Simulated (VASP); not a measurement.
# WS2 (P6_3/mmc) in VASP: relaxation of shape and atoms at fixed volume with PBEsol+D3(BJ)

Aim: the relaxation of shape and atoms at fixed volume of WS2 with PBEsol+D3(BJ).

Program: VASP 6.6.1. These are calculated values, not measurements. Logs are shortened: lines on timing, memory, paths and dates and some standing lists are left out, and cuts for length are marked.

### Step 1. The cell of the first run

It takes space group P6_3/mmc (No. 194, hexagonal). The conventional cell has a = 3.014 Å, b = 3.014 Å, c = 11.064 Å, α = 90.00°, β = 90.00°, γ = 120.00°. W (site symmetry -6m2) has 6 S at 2.34 Å and 6 W at 3.01 Å within 3.1 Å. S (site symmetry 3m) has 3 W at 2.34 Å and 10 S at 2.97 to 3.12 Å within 3.2 Å.

### Step 2. Relaxation of shape and atoms at fixed volume, PBEsol+D3(BJ) (14.51 Å³/atom)

The input, INCAR:

```
PREC = Accurate
ENCUT = 600
EDIFF = 1E-6
ISMEAR = 0
SIGMA = 0.02
LREAL = F
LASPH = T
NELM = 60
ALGO = Normal
ISIF = 4
LWAVE = F
LCHARG = F
GGA = PS
IVDW = 12
IBRION = 2
NSW = 50
EDIFFG = -0.01
```

The input, KPOINTS:

```
regular mesh
0
Gamma
  12 12 4
```

The input, POSCAR:

```
WS2
1.0
    3.0144646595      0.0000000000      0.0000000000
   -1.5072323297      2.6106029739      0.0000000000
    0.0000000000      0.0000000000     11.0637323639
W S
2 4
Direct
    0.3333333333      0.6666666667      0.7500000000
    0.6666666667      0.3333333333      0.2500000000
    0.3333333333      0.6666666667      0.1088063933
    0.6666666667      0.3333333333      0.6088063933
    0.3333333333      0.6666666667      0.3911936067
    0.6666666667      0.3333333333      0.8911936067
```

Potentials or basis: VASP PAW PBE potentials, release 64 (W_sv, S).

Started as:

```
$ cat potpaw_PBE.64/W_sv/POTCAR potpaw_PBE.64/S/POTCAR > POTCAR
$ mpirun -np 1 vasp_std > vasp.out
```

OUTCAR:

```text
PREC = Accurate
   ENCUT = 600
   EDIFF = 1E-6
   ISMEAR = 0
   LREAL = F
   LASPH = T
   NELM = 60
   ISIF = 4
   GGA = PS
   IVDW = 12
   IBRION = 2
   NSW = 50
   EDIFFG = -0.01
 IVDW          = 12

 ion  position               nearest neighbor table
   1  0.333  0.667  0.750-   4 2.34   6 2.34   4 2.34   6 2.34   4 2.34   6 2.34
   2  0.667  0.333  0.250-   3 2.34   5 2.34   3 2.34   5 2.34   3 2.34   5 2.34
   3  0.333  0.667  0.109-   2 2.34   2 2.34   2 2.34
   4  0.667  0.333  0.609-   1 2.34   1 2.34   1 2.34
   5  0.333  0.667  0.391-   2 2.34   2 2.34   2 2.34
   6  0.667  0.333  0.891-   1 2.34   1 2.34   1 2.34

  LATTYP: Found a hexagonal cell.
 ALAT       =     3.0144646595
 C/A-ratio  =     3.6702146529

  Lattice vectors:

 A1 = (   3.0144646595,   0.0000000000,   0.0000000000)
 A2 = (  -1.5072323297,   2.6106029739,   0.0000000000)
 A3 = (   0.0000000000,   0.0000000000,  11.0637323639)

Analysis of symmetry for initial positions (statically):
=====================================================================
 Subroutine PRICEL returns:
 Original cell was already a primitive cell.

 Routine SETGRP: Setting up the symmetry group for a
 hexagonal supercell.

 Subroutine GETGRP returns: Found 24 space group operations
 (whereof 12 operations were pure point group operations)
 out of a pool of 24 trial point group operations.

The static configuration has the point symmetry D_3d.
 The point group associated with its full space group is D_6h.

Analysis of symmetry for dynamics (positions and initial velocities):
=====================================================================
 Subroutine PRICEL returns:
 Original cell was already a primitive cell.

 Routine SETGRP: Setting up the symmetry group for a
 hexagonal supercell.

 Subroutine GETGRP returns: Found 24 space group operations
 (whereof 12 operations were pure point group operations)
 out of a pool of 24 trial point group operations.

The dynamic configuration has the point symmetry D_3d.
 The point group associated with its full space group is D_6h.

 Subroutine INISYM returns: Found 24 space group operations
 (whereof 12 operations are pure point group operations),
 and found     1 'primitive' translations

----------------------------------------------------------------------------------------

                                     Primitive cell

  volume of cell :      87.0668

  direct lattice vectors                    reciprocal lattice vectors
     3.014464660  0.000000000  0.000000000     0.331733861  0.191526634  0.000000000
    -1.507232330  2.610602974  0.000000000     0.000000000  0.383053268  0.000000000
     0.000000000  0.000000000 11.063732364     0.000000000  0.000000000  0.090385411

  length of vectors
     3.014464660  3.014464659 11.063732364     0.383053268  0.383053268  0.090385411

  position of ions in fractional coordinates (direct lattice)
     0.333333333  0.666666667  0.750000000
     0.666666667  0.333333333  0.250000000
     0.333333333  0.666666667  0.108806393
     0.666666667  0.333333333  0.608806393
     0.333333333  0.666666667  0.391193607
     0.666666667  0.333333333  0.891193607

  ion indices of the primitive-cell ions
   primitive index   ion index
                 1           1
                 2           2
                 3           3
                 4           4
                 5           5
                 6           6

----------------------------------------------------------------------------------------

 KPOINTS: regular mesh

Automatic generation of k-mesh.
 Grid dimensions read from file:
 generate k-points for:   12   12    4

 Generating k-lattice:

  Cartesian coordinates                     Fractional coordinates (reciprocal lattice)
     0.027644488  0.015960553  0.000000000     0.083333333  0.000000000  0.000000000
     0.000000000  0.031921106  0.000000000     0.000000000  0.083333333  0.000000000
     0.000000000  0.000000000  0.022596353     0.000000000  0.000000000  0.250000000

  Length of vectors
     0.031921106  0.031921106  0.022596353

  Shift w.r.t. Gamma in fractional coordinates (k-lattice)
     0.000000000  0.000000000  0.000000000

 Subroutine IBZKPT returns following result:
 ===========================================

 Found     57 irreducible k-points:

 Following reciprocal coordinates:
            Coordinates               Weight
  0.000000  0.000000  0.000000      1.000000
  0.083333  0.000000  0.000000      6.000000
  0.166667  0.000000  0.000000      6.000000
  0.250000  0.000000  0.000000      6.000000
  0.333333  0.000000  0.000000      6.000000
  0.416667 -0.000000  0.000000      6.000000
[... 16 lines left out ...]
  0.250000  0.000000  0.250000     12.000000
  0.333333  0.000000  0.250000     12.000000
 [... further k-points ...]
   k-points           NKPTS =     57   k-points in BZ     NKDIM =     57   number of bands    NBANDS=     31
   number of dos      NEDOS =    301   number of ions     NIONS =      6
   total plane-waves  NPLWV =  51840
   dimension x,y,z NGX =    24 NGY =   24 NGZ =   90
   dimension x,y,z NGXF=    48 NGYF=   48 NGZF=  180
   ions per type =               2   4
   NGX,Y,Z   is equivalent  to a cutoff of  13.24, 13.24, 13.52 a.u.
   NGXF,Y,Z  is equivalent  to a cutoff of  26.47, 26.47, 27.05 a.u.
 SYSTEM =  unknown system
   PREC   = accura    normal or accurate (medium, high low for compatibility)
   ISTART =      0    job   : 0-new  1-cont  2-samecut
   ICHARG =      2    charge: 1-file 2-atom 10-const
   ISPIN  =      1    spin polarized calculation?
   LNONCOLLINEAR =      F non collinear calculations
   LSORBIT =      F    spin-orbit coupling
   LASPH  =      T    aspherical Exc in radial PAW
   ENCUT  =  600.0 eV  44.10 Ry    6.64 a.u.   6.02  6.02 22.10*2*pi/ulx,y,z
   NELM   =     60;   NELMIN=  2; NELMDL= -5     # of ELM steps
   EDIFF  = 0.1E-05   stopping-criterion for ELM
   LREAL  =      F    real-space projection
   EDIFFG = -.1E-01   stopping-criterion for IOM
   NSW    =     50    number of steps for IOM
   IBRION =      2    ionic relax: 0-MD 1-quasi-New 2-CG
   NFREE  =      1    steps in history (QN), initial steepest desc. (CG)
   ISIF   =      4    stress and relaxation
   ISYM   =      2    0-nonsym 1-usesym 2-fastsym
   POTIM  = 0.5000    time-step for ionic-motion
   TEBEG  =    0.0;   TEEND  =   0.0 temperature during run
   PSTRESS=    0.0 pullay stress
   NELECT =      52.0000    total number of electrons
   NUPDOWN=      -1.0000    fix difference up-down
   EMIN   =  10.00;   EMAX   =-10.00  energy-range for DOS
   EFERMI =   0.00;   METHOD = LEGACY
   ISMEAR =     0;   SIGMA  =   0.02  broadening in eV -4-tet -1-fermi 0-gaus
   EFERMI_NEDOS =   21; number of points for ismear=-14 and -15
   IALGO  =     38    algorithm
   IMIX   =      4    mixing-type and parameters
     AMIX     =   0.40;   BMIX     =  1.00
     AMIX_MAG =   1.60;   BMIX_MAG =  1.00
  volume/ion in A,a.u.               =      14.51        97.93
  Fermi-wavevector in a.u.,A,eV,Ry     =   1.378664  2.605297 25.860784  1.900714
  Thomas-Fermi vector in A             =   2.503705
   LORBIT       =      0    0 simple, 1 ext, 2 COOP (PROOUT), +10 PAW based schemes
   GGA     = PS    functional components
   LHFCALC =     F    Hartree Fock is set to
   AEXX    =    0.0000 exact exchange contribution
   IVDW    =    12    specifies the selected vdW correction
   LEPSILON=     F    determine dielectric tensor
   LRPA    =     F    only Hartree local field effects (RPA)
 conjugate gradient relaxation of ions
 non-spin polarized calculation
 Gauss-broadening in eV      SIGMA  =   0.02
  energy-cutoff  :      600.00
  volume of cell :       87.07
 maximum number of plane-waves:      2955
   NGX = 13   NGY = 13   NGZ = 45

--------------------------------------- Ionic step        1  -------------------------------------------

 number of electron      51.9999999 magnetization

 Free energy of the ion-electron system (eV)
  ---------------------------------------------------
  ext. energy  EPLUGINS =         0.00000000
  ---------------------------------------------------
  free energy    TOTEN  =       -49.58010606 eV

  energy without entropy =      -49.58010606  energy(sigma->0) =      -49.58010606

------------------------ aborting loop because EDIFF is reached ----------------------------------------

 Edisp (eV)   -2.85176

 E8    (eV) :    -1.8526

  FORCE on cell =-STRESS in cart. coord.  units (eV):
  Direction    XX          YY          ZZ          XY          YZ          ZX
  --------------------------------------------------------------------------------------
  -------------------------------------------------------------------------------------
  Total       9.97380     9.97380    10.83748     0.00000     0.00000     0.00000
  in kB     183.53494   183.53494   199.42796     0.00000     0.00000     0.00000
  external pressure =      188.83 kB  Pullay stress =        0.00 kB
[... 157 lines left out ...]
  energy  without entropy=      -52.4658692432  energy(sigma->0) =      -52.46586926

--------------------------------------- Ionic step        5  -------------------------------------------

 number of electron      52.0000007 magnetization

 Free energy of the ion-electron system (eV)
  ---------------------------------------------------
  ext. energy  EPLUGINS =         0.00000000
  ---------------------------------------------------
  free energy    TOTEN  =       -49.61276816 eV

  energy without entropy =      -49.61276811  energy(sigma->0) =      -49.61276814

 E-fermi :  10.6352     XC(G=0): -12.3511

 val. band max:       10.5834566614   @ k =   0.0000   0.0000   0.0000
 cond. band min:      10.6930285706   @ k =   0.1667   0.1667   0.0000
 fundamental gap:      0.1095719092
 Fermi energy:        10.6351571590

 k-point     1 :       0.0000    0.0000    0.0000
  band No.  band energies     occupation
      1     -64.2051      2.00000
      2     -64.2051      2.00000
      3     -28.6120      2.00000
      4     -28.6114      2.00000
      5     -28.2567      2.00000
      6     -28.2567      2.00000
[... 805 lines left out ...]
     30      12.6362      0.00000
     31      13.3961      0.00000

 [... further k-points ...]

------------------------ aborting loop because EDIFF is reached ----------------------------------------

 Edisp (eV)   -2.85313

 E8    (eV) :    -1.8537

  FORCE on cell =-STRESS in cart. coord.  units (eV):
  Direction    XX          YY          ZZ          XY          YZ          ZX
  --------------------------------------------------------------------------------------
  -------------------------------------------------------------------------------------
  Total       8.29613     8.29613     8.29179     0.00000     0.00000    -0.00000
  in kB     152.66284   152.66284   152.58305     0.00000     0.00000    -0.00000
  external pressure =      152.64 kB  Pullay stress =        0.00 kB
[... 21 lines left out ...]
  FREE ENERGIE OF THE ION-ELECTRON SYSTEM (eV)
  ---------------------------------------------------
  free  energy   TOTEN  =       -52.4658975621 eV

  energy  without entropy=      -52.4658975104  energy(sigma->0) =      -52.46589754

 reached required accuracy - stopping structural energy minimisation
```

Run time: 7.6 min. Hardware: 1 thread of Intel Xeon 6975P-C, shared host; peak memory 0.34 GiB.

What came out:

- Free energy: -52.4659 eV
- Energy gained by relaxing: 5.7 meV/atom
- Ionic steps: 5
- Pressure after relaxing: 15.3 GPa
- Band gap on the k mesh: 0.11 eV (least direct gap 1.32 eV)
- Dispersion energy per atom: -0.476 eV

Forces in eV/Å, atoms in the order of the input:
```
W    0.000  0.000  0.000
W    0.000  0.000  0.000
S    0.000  0.000 -0.002
S    0.000  0.000 -0.002
S    0.000  0.000  0.002
S    0.000  0.000  0.002
```

The path:
```csv
step,energy change (eV),largest force (eV/Å),pressure (GPa),volume (Å³)
1,0.0000,0.6641,18.88,87.07
2,-0.0226,0.2486,14.21,87.07
3,-0.0297,0.0442,15.71,87.07
4,-0.0340,0.0060,15.30,87.07
5,-0.0340,0.0022,15.26,87.07
```

Final structure:
```
W S
1.0
     3.01929    0.00000    0.00000
    -1.50964    2.61478    0.00000
     0.00000    0.00000   11.02842
W S
2 4
Cartesian
  0.0000 1.7432 8.2713
  1.5096 0.8716 2.7571
  0.0000 1.7432 1.1732
  1.5096 0.8716 6.6874
  0.0000 1.7432 4.3410
  1.5096 0.8716 9.8552
```

Caveat: the PAW data sets were made with another functional, which shifts forces and pressure a little; spin-orbit coupling is left out, which moves the levels of the heavy elements.
